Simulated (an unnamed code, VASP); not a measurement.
## Se: VASP beside the unnamed code

POSCAR

```
Se
1.0
    5.4661319938      3.1558727780      1.4465582538
   -5.4661319938      3.1558727780      1.4465582538
    0.0000000000     -6.3117455561      1.4465582537
Se
6
Direct
    0.8305588848      0.7028741599      0.0804983091
    0.7028741599      0.0804983091      0.8305588848
    0.0804983091      0.8305588848      0.7028741599
    0.1694411152      0.2971258401      0.9195016909
    0.2971258401      0.9195016909      0.1694411152
    0.9195016909      0.1694411152      0.2971258401
```

File INCAR.step1:

```
ALGO     = Normal         # electronic algorithm
EDIFF    = 1E-5           # SCF threshold, eV
ENCUT    = 520            # plane-wave cutoff, eV
GGA      = PE             # functional
ISIF     = 2              # what is computed and relaxed
ISMEAR   = 0              # smearing method
KPAR     = 2            
LASPH    = T              # aspherical terms in the spheres
LCHARG   = F              # write CHGCAR
LREAL    = F              # projectors in reciprocal space
LWAVE    = T              # write WAVECAR
NBANDS   = 27             # bands
NELM     = 100            # most SCF steps
PREC     = Accurate       # precision mode
SIGMA    = 0.01           # smearing width, eV
```

INCAR.step2

```
ALGO     = Normal         # electronic algorithm
EDIFF    = 1E-7           # SCF threshold, eV
ENCUT    = 520            # plane-wave cutoff, eV
GGA      = PE             # functional
HFSCREEN = 0.2079         # screening, 1/A
ISIF     = 2              # what is computed and relaxed
ISMEAR   = 0              # smearing method
ISTART   = 1            
KPAR     = 2            
LASPH    = T              # aspherical terms in the spheres
LCHARG   = F              # write CHGCAR
LHFCALC  = T              # exact exchange
LREAL    = F              # projectors in reciprocal space
LWAVE    = F              # write WAVECAR
NBANDS   = 27             # bands
NELM     = 100            # most SCF steps
PREC     = Accurate       # precision mode
PRECFOCK = Fast         
SIGMA    = 0.01           # smearing width, eV
```

File KPOINTS:

```
k-points
0
Gamma
  4 4 4
```

Input for the unnamed code:

```yaml
crystal:
  lattice:
    - [5.4661319938, 3.155872778, 1.4465582538]
    - [-5.4661319938, 3.155872778, 1.4465582538]
    - [0.0, -6.3117455561, 1.4465582537]
  atoms:
    - { symbol: Se, position: [0.8305588848, 0.7028741599, 0.0804983091] }
    - { symbol: Se, position: [0.7028741599, 0.0804983091, 0.8305588848] }
    - { symbol: Se, position: [0.0804983091, 0.8305588848, 0.7028741599] }
    - { symbol: Se, position: [0.1694411152, 0.2971258401, 0.9195016909] }
    - { symbol: Se, position: [0.2971258401, 0.9195016909, 0.1694411152] }
    - { symbol: Se, position: [0.9195016909, 0.1694411152, 0.2971258401] }
kpoints:
  mp_grid: { grid: [4, 4, 4] }
  band_path:
    path:
      - [0.0, 0.0, 0.0]
      - [0.5, 0.0, 0.0]
      - [0.5, -0.5, 0.5]
      - [0.2016838839, -0.7983161161, 0.2016838839]
      - [0.5, -0.5, 0.0]
      - [0.1666666667, 0.1666666667, -0.1666666667]
      - [-0.067708, 0.109375, 0.416667]
      - [0.226562, -0.140625, -0.236979]
    npoints: 1
hamiltonian:
  xc: hse06
scf:
  occupations: { method: fixed }
  n_extra_bands: 5
output:
  forces: true
  stress: true
  eigenvalues: true
```

Change from the starting cell: hydrostatic strain -2.8%.

Alike in both runs: task single point; functional HSE06; k mesh 4 × 4 × 4; no spin polarisation.

```csv
,VASP,unnamed code
version,VASP 6.6.1,unnamed code
potentials or method,"VASP PAW PBE potentials, release 64 (Se)","plane waves, PAW"
plane-wave cutoff (eV),520,420
occupations,"gaussian, width 0.01 eV",fixed
valence electrons in the cell,36,96
```

```tsv
	VASP	unnamed code	unnamed code less VASP
gap on the k mesh at the Fermi level (eV)	2.18	2.18	0.000
pressure (GPa)	1.6	1.8	+0.21
traceless stress, the component that is largest in VASP (GPa)	0.21	0.13	-0.080
rms of the force components (eV/Å)	0.193	0.171	-0.0219
```

Atom by atom the forces differ by 0.022 eV/Å (rms over components). VASP's potentials hold 36 valence electrons a cell and the unnamed code's 96, so a difference there can come from the potentials and not from the codes. The unnamed code's warnings: stress exchange threshold loose, stress scf threshold loose.

Cost of the runs:

|  | VASP | unnamed code |
| --- | --- | --- |
| wall time | not given | 176 s |
| run on | 2 cores (one MPI rank each) | 4 threads |
| processor | Intel Xeon Platinum 8259CL (Skylake/Cascade Lake) | Arm Neoverse V1 |
| launch command | `mpirun -np 2 vasp_std > vasp.out` | `dft run input.yaml --threads 4 --pin off --max-ram 4608MiB --backend cpu --events-out ev --progress --plain --runs-dir out` |

Each run was timed once on a shared host, so it is rough. A run may also have computed things that aren't shown. The unnamed code was a development build.
